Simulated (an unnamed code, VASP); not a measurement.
## MgScC2N2: VASP beside the unnamed code

```xyz
6
Lattice="3.0720 -1.6271 0.0000 3.0720 1.6271 0.0000 -2.9117 0.0000 7.0280" Properties=species:S:1:pos:R:3 pbc="T T T"
Mg    0.0000    0.0000    0.0000
Sc    1.6161    0.0000    3.5140
C    -0.9844    0.0000    5.6628
C     4.2167    0.0000    1.3652
N    -0.2475    0.0000    4.6461
N     3.4798    0.0000    2.3818
```

Alike in both runs: task relaxation of cell and atoms; functional PBE; k mesh 6 × 6 × 4; occupations gaussian, width 0.1 eV; no spin polarisation.

|  | VASP | unnamed code |
| --- | --- | --- |
| version | VASP 6.6.1 | unnamed code |
| potentials or method | VASP PAW PBE potentials, release 64 (Mg, Sc_sv, C, N) | scalar-relativistic, plane waves, PAW |
| plane-wave cutoff (eV) | 600 | 420 |
| valence electrons in the cell | 31 | 39 |

|  | VASP | unnamed code | unnamed code less VASP |
| --- | --- | --- | --- |
| gap on the k mesh at the Fermi level, each at its own relaxed structure (eV) | none | none | - |
| relaxed volume (Å³/atom) | 11.66 | 11.68 | +0.025 |
| relaxed length of the cell vector where the two differ most in proportion (Å) | 3.474 | 3.479 | +0.0047 |

A gap of «none» marks a metal or a gap that the smearing closes. VASP's potentials hold 31 valence electrons a cell and the unnamed code's 39, so a difference there can come from the potentials and not from the codes.

The k mesh is coarse, so the values compare programs but aren't converged. Noted on VASP's run: the standard files for N, O and F lose accuracy on very short bonds.

Cost of the runs:

|  | VASP | unnamed code |
| --- | --- | --- |
| wall time | not given | 15 s |
| run on | 1 core | 1 thread |
| processor | virtual AMD Turin | Intel Xeon Platinum 8488C (Sapphire Rapids) |
| launch command | `mpirun -np 1 vasp_std > vasp.out` | `dft run input.yaml --threads 1 --pin off --max-ram 2560MiB --backend cpu --events-out ev --progress --plain --runs-dir out` |

Each run was timed once on a shared host, so it is rough. The unnamed code's time covers its whole relaxation, of 4 steps. The unnamed code was a development build.
